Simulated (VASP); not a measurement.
# MgZn2TeS2 (P-4m2) in VASP: a series of runs

The runs below take MgZn2TeS2 through single point, with PBE.

Program: VASP 6.6.1. These are calculated values, not measurements. Logs are shortened: lines on timing, memory, paths and dates and some standing lists are left out, and cuts for length are marked.

**1. The cell of the first run**

It takes space group P-4m2 (No. 115, tetragonal). The conventional cell has a = 3.779 Å, b = 3.779 Å, c = 10.987 Å, α = 90.00°, β = 90.00°, γ = 90.00°. Within 3.5 Å of Mg (site symmetry -4m2) lie 4 Te at 2.67 Å. Within 3.1 Å of Zn (site symmetry 2mm) lie 5 S at 2.34 to 2.70 Å. Te (site symmetry -4m2) has 4 Mg at 2.67 Å within 3.5 Å. S (site symmetry 2mm) has 5 Zn at 2.34 to 2.70 Å within 3.1 Å.

The cell was generated, and may not be a known phase.

**2. Single point, PBE**

INCAR reads:

```
SYSTEM = MgZn2TeS2
PREC = Accurate
ENCUT = 520
EDIFF = 1E-6
ISMEAR = 0
SIGMA = 0.1
LREAL = .False.
LASPH = .True.
NELM = 100
ALGO = Normal
ISIF = 2
LWAVE = .False.
LCHARG = .False.
GGA = PE
NBANDS = 31
```

KPOINTS reads:

```
Automatic mesh
0
Gamma
  10 10 4
  0 0 0
```

POSCAR reads:

```
MgZn2TeS2
1.0
    3.7790118304      0.0000000000      0.0000000000
    0.0000000000      3.7790118304      0.0000000000
    0.0000000000      0.0000000000     10.9870078821
Mg Zn Te S
1 2 1 2
Direct
    0.0000000000      0.0000000000      0.0000000000
    0.5000000000      0.0000000000      0.5899334507
    0.0000000000      0.5000000000      0.4100665493
    0.5000000000      0.5000000000      0.0000000000
    0.5000000000      0.0000000000      0.3765616926
    0.0000000000      0.5000000000      0.6234383074
```

Potentials or basis: VASP PAW PBE potentials, release 64 (Mg, Zn, Te, S).

Launch:

```bash
cat potpaw_PBE.64/Mg/POTCAR potpaw_PBE.64/Zn/POTCAR potpaw_PBE.64/Te/POTCAR potpaw_PBE.64/S/POTCAR > POTCAR
mpirun -np 1 vasp_std > vasp.out
```

OUTCAR:

```text
SYSTEM = MgZn2TeS2
   PREC = Accurate
   ENCUT = 520
   EDIFF = 1E-6
   ISMEAR = 0
   LREAL = .False.
   LASPH = .True.
   NELM = 100
   ISIF = 2
   GGA = PE

 ion  position               nearest neighbor table
   1  0.000  0.000  0.000-   4 2.67   4 2.67   4 2.67   4 2.67
   2  0.500  0.000  0.590-   5 2.34   6 2.70   6 2.70   6 2.70   6 2.70
   3  0.000  0.500  0.410-   6 2.34   5 2.70   5 2.70   5 2.70   5 2.70
   4  0.500  0.500  0.000-   1 2.67   1 2.67   1 2.67   1 2.67
   5  0.500  0.000  0.377-   2 2.34   3 2.70   3 2.70   3 2.70   3 2.70
   6  0.000  0.500  0.623-   3 2.34   2 2.70   2 2.70   2 2.70   2 2.70

  LATTYP: Found a simple tetragonal cell.
 ALAT       =     3.7790118304
 C/A-ratio  =     2.9073758896

  Lattice vectors:

 A1 = (   3.7790118304,   0.0000000000,   0.0000000000)
 A2 = (   0.0000000000,   3.7790118304,   0.0000000000)
 A3 = (   0.0000000000,   0.0000000000,  10.9870078821)

Analysis of symmetry for initial positions (statically):
=====================================================================
 Subroutine PRICEL returns:
 Original cell was already a primitive cell.

 Routine SETGRP: Setting up the symmetry group for a
 simple tetragonal supercell.

 Subroutine GETGRP returns: Found  8 space group operations
 (whereof  8 operations were pure point group operations)
 out of a pool of 16 trial point group operations.

The static configuration has the point symmetry D_2d.

Analysis of symmetry for dynamics (positions and initial velocities):
=====================================================================
 Subroutine PRICEL returns:
 Original cell was already a primitive cell.

 Routine SETGRP: Setting up the symmetry group for a
 simple tetragonal supercell.

 Subroutine GETGRP returns: Found  8 space group operations
 (whereof  8 operations were pure point group operations)
 out of a pool of 16 trial point group operations.

The dynamic configuration has the point symmetry D_2d.

 Subroutine INISYM returns: Found  8 space group operations
 (whereof  8 operations are pure point group operations),
 and found     1 'primitive' translations

----------------------------------------------------------------------------------------

                                     Primitive cell

  volume of cell :     156.9047

  direct lattice vectors                    reciprocal lattice vectors
     3.779011830  0.000000000  0.000000000     0.264619442  0.000000000  0.000000000
     0.000000000  3.779011830  0.000000000     0.000000000  0.264619442  0.000000000
     0.000000000  0.000000000 10.987007882     0.000000000  0.000000000  0.091016591

  length of vectors
     3.779011830  3.779011830 10.987007882     0.264619442  0.264619442  0.091016591

  position of ions in fractional coordinates (direct lattice)
     0.000000000  0.000000000  0.000000000
     0.500000000  0.000000000  0.589933451
     0.000000000  0.500000000  0.410066549
     0.500000000  0.500000000  0.000000000
     0.500000000  0.000000000  0.376561693
     0.000000000  0.500000000  0.623438307

  ion indices of the primitive-cell ions
   primitive index   ion index
                 1           1
                 2           2
                 3           3
                 4           4
                 5           5
                 6           6

----------------------------------------------------------------------------------------

 KPOINTS: Automatic mesh

Automatic generation of k-mesh.
 Grid dimensions read from file:
 generate k-points for:   10   10    4

 Generating k-lattice:

  Cartesian coordinates                     Fractional coordinates (reciprocal lattice)
     0.026461944  0.000000000  0.000000000     0.100000000  0.000000000  0.000000000
     0.000000000  0.026461944  0.000000000     0.000000000  0.100000000  0.000000000
     0.000000000  0.000000000  0.022754148     0.000000000  0.000000000  0.250000000

  Length of vectors
     0.026461944  0.026461944  0.022754148

  Shift w.r.t. Gamma in fractional coordinates (k-lattice)
     0.000000000  0.000000000  0.000000000

 Subroutine IBZKPT returns following result:
 ===========================================

 Found     63 irreducible k-points:

 Following reciprocal coordinates:
            Coordinates               Weight
  0.000000  0.000000  0.000000      1.000000
  0.100000  0.000000  0.000000      4.000000
  0.200000  0.000000  0.000000      4.000000
  0.300000  0.000000  0.000000      4.000000
  0.400000  0.000000  0.000000      4.000000
  0.500000  0.000000  0.000000      2.000000
[... 16 lines left out ...]
  0.100000  0.000000  0.250000      8.000000
  0.200000  0.000000  0.250000      8.000000
 [... further k-points ...]
   k-points           NKPTS =     63   k-points in BZ     NKDIM =     63   number of bands    NBANDS=     31
   number of dos      NEDOS =    301   number of ions     NIONS =      6
   total plane-waves  NPLWV =  65856
   dimension x,y,z NGX =    28 NGY =   28 NGZ =   84
   dimension x,y,z NGXF=    56 NGYF=   56 NGZF=  168
   ions per type =               1   2   1   2
   NGX,Y,Z   is equivalent  to a cutoff of  12.32, 12.32, 12.71 a.u.
   NGXF,Y,Z  is equivalent  to a cutoff of  24.64, 24.64, 25.42 a.u.
 SYSTEM =  MgZn2TeS2
   PREC   = accura    normal or accurate (medium, high low for compatibility)
   ISTART =      0    job   : 0-new  1-cont  2-samecut
   ICHARG =      2    charge: 1-file 2-atom 10-const
   ISPIN  =      1    spin polarized calculation?
   LNONCOLLINEAR =      F non collinear calculations
   LSORBIT =      F    spin-orbit coupling
   LASPH  =      T    aspherical Exc in radial PAW
   ENCUT  =  520.0 eV  38.22 Ry    6.18 a.u.   7.03  7.03 20.43*2*pi/ulx,y,z
   NELM   =    100;   NELMIN=  2; NELMDL= -5     # of ELM steps
   EDIFF  = 0.1E-05   stopping-criterion for ELM
   LREAL  =      F    real-space projection
   EDIFFG = 0.1E-04   stopping-criterion for IOM
   NSW    =      0    number of steps for IOM
   IBRION =     -1    ionic relax: 0-MD 1-quasi-New 2-CG
   NFREE  =      0    steps in history (QN), initial steepest desc. (CG)
   ISIF   =      2    stress and relaxation
   ISYM   =      2    0-nonsym 1-usesym 2-fastsym
   POTIM  = 0.5000    time-step for ionic-motion
   TEBEG  =    0.0;   TEEND  =   0.0 temperature during run
   PSTRESS=    0.0 pullay stress
   NELECT =      44.0000    total number of electrons
   NUPDOWN=      -1.0000    fix difference up-down
   EMIN   =  10.00;   EMAX   =-10.00  energy-range for DOS
   EFERMI =   0.00;   METHOD = LEGACY
   ISMEAR =     0;   SIGMA  =   0.10  broadening in eV -4-tet -1-fermi 0-gaus
   EFERMI_NEDOS =   21; number of points for ismear=-14 and -15
   IALGO  =     38    algorithm
   IMIX   =      4    mixing-type and parameters
     AMIX     =   0.40;   BMIX     =  1.00
     AMIX_MAG =   1.60;   BMIX_MAG =  1.00
  volume/ion in A,a.u.               =      26.15       176.47
  Fermi-wavevector in a.u.,A,eV,Ry     =   1.071553  2.024942 15.622567  1.148226
  Thomas-Fermi vector in A             =   2.207297
   LORBIT       =      0    0 simple, 1 ext, 2 COOP (PROOUT), +10 PAW based schemes
   GGA     = PE    functional components
   LHFCALC =     F    Hartree Fock is set to
   AEXX    =    0.0000 exact exchange contribution
   IVDW    =     0    specifies the selected vdW correction
   LEPSILON=     F    determine dielectric tensor
   LRPA    =     F    only Hartree local field effects (RPA)
 non-spin polarized calculation
 Gauss-broadening in eV      SIGMA  =   0.10
  energy-cutoff  :      520.00
  volume of cell :      156.90
 maximum number of plane-waves:      4256
   NGX = 15   NGY = 15   NGZ = 41

 number of electron      44.0000023 magnetization

 Free energy of the ion-electron system (eV)
  ---------------------------------------------------
  ext. energy  EPLUGINS =         0.00000000
  ---------------------------------------------------
  free energy    TOTEN  =       -17.17458306 eV

  energy without entropy =      -17.17216056  energy(sigma->0) =      -17.17337181

 E-fermi :   2.4533     XC(G=0):  -8.4911

 val. band max:        2.4081847542   @ k =   0.5000   0.0000   0.0000
 cond. band min:       2.4764660112   @ k =   0.5000   0.5000   0.5000
 fundamental gap:      0.0682812571
 Fermi energy:         2.4533177919

 k-point     1 :       0.0000    0.0000    0.0000
  band No.  band energies     occupation
      1     -11.0483      2.00000
      2     -10.1599      2.00000
      3      -9.0603      2.00000
      4      -4.6826      2.00000
      5      -4.6293      2.00000
      6      -4.5984      2.00000
[... 23 lines left out ...]
     30       9.3156      0.00000
     31       9.5551      0.00000

 k-point     2 :       0.1000    0.0000    0.0000
  band No.  band energies     occupation
      1     -10.9921      2.00000
      2     -10.1335      2.00000
      3      -8.9891      2.00000
      4      -4.6856      2.00000
      5      -4.6353      2.00000
      6      -4.6319      2.00000
[... 23 lines left out ...]
     30       8.8369      0.00000
     31       9.4472      0.00000

 k-point     3 :       0.2000    0.0000    0.0000
  band No.  band energies     occupation
      1     -10.8320      2.00000
      2     -10.0685      2.00000
      3      -8.7880      2.00000
      4      -4.7119      2.00000
      5      -4.6949      2.00000
      6      -4.6637      2.00000
[... 23 lines left out ...]
     30       8.9929      0.00000
     31       9.0487      0.00000

 k-point     4 :       0.3000    0.0000    0.0000
  band No.  band energies     occupation
      1     -10.5962      2.00000
      2     -10.0061      2.00000
      3      -8.5014      2.00000
      4      -4.7714      2.00000
      5      -4.7554      2.00000
      6      -4.7543      2.00000
[... 635 lines left out ...]
     30       9.5305      0.00000
     31       9.6258      0.00000

 k-point    23 :       0.1000    0.0000    0.2500
  band No.  band energies     occupation
      1     -10.9917      2.00000
      2     -10.1346      2.00000
      3      -8.9882      2.00000
      4      -4.6856      2.00000
      5      -4.6353      2.00000
      6      -4.6319      2.00000
[... 23 lines left out ...]
     30       9.2332      0.00000
     31       9.5535      0.00000

 k-point    24 :       0.2000    0.0000    0.2500
  band No.  band energies     occupation
      1     -10.8317      2.00000
      2     -10.0692      2.00000
      3      -8.7874      2.00000
      4      -4.7117      2.00000
      5      -4.6949      2.00000
      6      -4.6637      2.00000
[... 23 lines left out ...]
     30       8.9839      0.00000
     31       9.3603      0.00000

 [... further k-points ...]

------------------------ aborting loop because EDIFF is reached ----------------------------------------

  FORCE on cell =-STRESS in cart. coord.  units (eV):
  Direction    XX          YY          ZZ          XY          YZ          ZX
  --------------------------------------------------------------------------------------
  -------------------------------------------------------------------------------------
  Total        0.0019304      0.0019304      0.0861171      0.0000000     -0.0000000      0.0000000
  in kB        0.0197112      0.0197112      0.8793544      0.0000000     -0.0000000      0.0000000
  external PRESSURE =       0.3062589 kB  Pullay stress =       0.0000000 kB

 VOLUME and BASIS-vectors are now :
 -----------------------------------------------------------------------------
  energy-cutoff  :      520.00
  volume of cell :      156.90
      direct lattice vectors                 reciprocal lattice vectors
     3.779011830  0.000000000  0.000000000     0.264619442  0.000000000  0.000000000
     0.000000000  3.779011830  0.000000000     0.000000000  0.264619442  0.000000000
     0.000000000  0.000000000 10.987007882     0.000000000  0.000000000  0.091016591

 POSITION                                       TOTAL-FORCE (eV/Angst)
 -----------------------------------------------------------------------------------
      0.00000      0.00000      0.00000        -0.000000      0.000000      0.000000
      1.88951      0.00000      6.48160         0.000000      0.000000      0.003599
      0.00000      1.88951      4.50540        -0.000000      0.000000     -0.003599
      1.88951      1.88951      0.00000        -0.000000     -0.000000      0.000000
      1.88951      0.00000      4.13729        -0.000000      0.000000     -0.033891
      0.00000      1.88951      6.84972        -0.000000      0.000000      0.033891
 -----------------------------------------------------------------------------------
    total drift:                                0.000000      0.000000      0.000000

  FREE ENERGIE OF THE ION-ELECTRON SYSTEM (eV)
  ---------------------------------------------------
  free  energy   TOTEN  =       -17.1745830633 eV

  energy  without entropy=      -17.1721605578  energy(sigma->0) =      -17.17337181
```

Run time: 2.5 min. Hardware: 1 thread of Intel Xeon 6975P-C (Granite Rapids), shared host; peak memory 0.45 GiB.

Results:

```
Free energy            : -17.1746 eV
Pressure               : 0.0 GPa
Largest force          : 0.034 eV/Å
Band gap on the k mesh : 0.07 eV (least direct gap 0.37 eV)
```

Forces on the atoms (eV/Å):
```
Mg   0.000  0.000  0.000
Zn   0.000  0.000  0.004
Zn   0.000  0.000 -0.004
Te   0.000  0.000  0.000
S    0.000  0.000 -0.034
S    0.000  0.000  0.034
```

Stress tensor (GPa, compression positive):
```
0.00 0.00 0.00
0.00 0.00 0.00
0.00 0.00 0.09
```

Caveat: semilocal functionals underestimate gaps, and a narrow one can read as zero; spin-orbit coupling is left out, which moves the levels of the heavy elements.

**3. Single point, PBE**

This run uses another cell than the first one, of 23.00 Å³/atom.

INCAR reads:

```
SYSTEM = MgZn2TeS2
PREC = Accurate
ENCUT = 520
EDIFF = 1E-6
ISMEAR = 0
SIGMA = 0.1
LREAL = .FALSE.
LASPH = .TRUE.
NELM = 80
ALGO = Normal
ISIF = 2
LWAVE = .FALSE.
LCHARG = .FALSE.
GGA = PE
NBANDS = 31
```

KPOINTS reads:

```
regular mesh
0
G
  4 4 4
  0 0 0
```

POSCAR reads:

```
MgZn2TeS2
1.0
    4.3567087900      0.0000000000      0.0000000000
    0.0000000000      4.3567087900      0.0000000000
    0.0000000000      0.0000000000      7.2712560600
Mg Zn Te S
1 2 1 2
Direct
    0.0000000000      0.0000000000      0.0000000000
    0.5000000000      0.0000000000      0.8291289800
    0.0000000000      0.5000000000      0.1708710200
    0.5000000000      0.5000000000      0.0000000000
    0.5000000000      0.0000000000      0.3182089900
    0.0000000000      0.5000000000      0.6817910100
```

Potentials or basis: VASP PAW PBE potentials, release 64 (Mg, Zn, Te, S).

Launch:

```bash
cat potpaw_PBE.64/Mg/POTCAR potpaw_PBE.64/Zn/POTCAR potpaw_PBE.64/Te/POTCAR potpaw_PBE.64/S/POTCAR > POTCAR
mpirun -np 1 vasp_std > vasp.out
```

It took 36 s on 1 thread of AMD EPYC 9R45 (Zen 5), shared host; peak memory 0.24 GiB.

Results (log left out):

| Quantity | Value |
| --- | --- |
| Free energy | -11.3038 eV |
| Pressure | 5.8 GPa |
| Largest force | 3.257 eV/Å |
| Band gap on the k mesh | zero (bands 22 and 23 overlap by 0.71 eV) |

Forces on the atoms (eV/Å):
```
Mg   0.000  0.000  0.000
Zn   0.000  0.000 -3.257
Zn   0.000  0.000  3.257
Te   0.000  0.000  0.000
S    0.000  0.000 -0.709
S    0.000  0.000  0.709
```

Stress tensor (GPa, compression positive):
```
7.86 0.00 0.00
0.00 7.86 0.00
0.00 0.00 1.63
```

Levels at points of the mesh, in eV from the Fermi level:
| k point | band 20 | band 21 | band 22 | band 23 | band 24 | band 25 |
| --- | --- | --- | --- | --- | --- | --- |
| (0.00, 0.00, 0.00) | -1.35 | -1.35 | -0.65 | -0.65 | 1.02 | 1.65 |
| (0.50, 0.00, 0.00) | -0.91 | -0.84 | -0.76 | 0.44 | 0.64 | 1.09 |
| (0.50, 0.50, 0.00) | -2.09 | -1.88 | -0.28 | 0.66 | 1.71 | 1.71 |
| (0.00, 0.00, 0.50) | -1.70 | -0.27 | -0.27 | -0.15 | 0.83 | 1.13 |
| (0.50, 0.00, 0.50) | -1.20 | -1.13 | -0.84 | 0.44 | 0.97 | 1.10 |
| (0.50, 0.50, 0.50) | -1.36 | -1.19 | -0.03 | 0.33 | 0.46 | 0.46 |

Caveat: the k points lie up to 0.36 Å⁻¹ apart, too coarse for converged energies and pressures of a metal; semilocal functionals underestimate gaps, and a narrow one can read as zero; spin-orbit coupling is left out, which moves the levels of the heavy elements; forces of over 1 eV/Å act on the atoms, so gaps and moduli don't describe the material at rest.

(Continued in part 2 of 2.)
